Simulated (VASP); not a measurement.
# ZnO: single point with r2SCAN

The system is ZnO.

```xyz
4
Lattice="3.2493 0.0000 0.0000 -1.6247 2.8140 0.0000 0.0000 0.0000 5.2057" Properties=species:S:1:pos:R:3 pbc="T T T"
Zn    0.0000    1.8760    2.6029
Zn    1.6247    0.9380    0.0000
O     1.6247    0.9380    1.9730
O     0.0000    1.8760    4.5759
```

| Property | Result |
| --- | --- |
| Program | VASP 6.6.1 |
| Task | single point |
| Functional | r2SCAN |
| Potentials or basis | VASP PAW PBE potentials, release 64 (Zn, O) |
| Cutoff | 660 eV |
| k mesh | 6 × 6 × 2 |
| Occupations | gaussian, width 0.01 eV |
| Spin | no spin polarisation |
| Dipole correction | no |
| Further INCAR settings | ALGO = Normal; EDIFF = 1e-06; NBANDS = 26 |

- Pressure: -0.5 GPa
- Largest force: 0.076 eV/Å
- Band gap on the k mesh: 1.23 eV

Forces in eV/Å, atoms in the order of the input:
```
Zn   0.000  0.000 -0.076
Zn   0.000  0.000 -0.076
O    0.000  0.000  0.076
O    0.000  0.000  0.076
```

Stress tensor (GPa, compression positive):
```
-0.99  0.00  0.00
 0.00 -0.99  0.00
 0.00  0.00  0.43
```

Levels at points of the mesh, in eV from the valence-band top:
| k point | band 15 | band 16 | band 17 | band 18 | band 19 | band 20 | band 21 | band 22 |
| --- | --- | --- | --- | --- | --- | --- | --- | --- |
| (0.00, 0.00, 0.00) | -0.83 | -0.07 | 0.00 | 0.00 | 1.23 | 5.84 | 8.86 | 13.65 |
| (0.50, 0.00, 0.00) | -2.85 | -2.33 | -1.29 | -0.84 | 6.40 | 7.35 | 8.11 | 9.24 |
| (0.00, 0.00, 0.50) | -0.41 | -0.41 | -0.41 | -0.41 | 3.93 | 3.93 | 10.85 | 10.85 |
| (0.50, 0.00, 0.50) | -1.54 | -1.54 | -1.38 | -1.38 | 6.25 | 6.25 | 9.13 | 9.13 |

It took 95 s on 1 thread of Intel Xeon 8481C, with other jobs on the host, peak memory 0.2 GiB.

Caveat: the k points lie up to 0.60 Å⁻¹ apart; the PAW data sets were made with another functional, which shifts forces and pressure a little. r2SCAN opens gaps a little over a GGA but as a rule still falls short of measured ones.
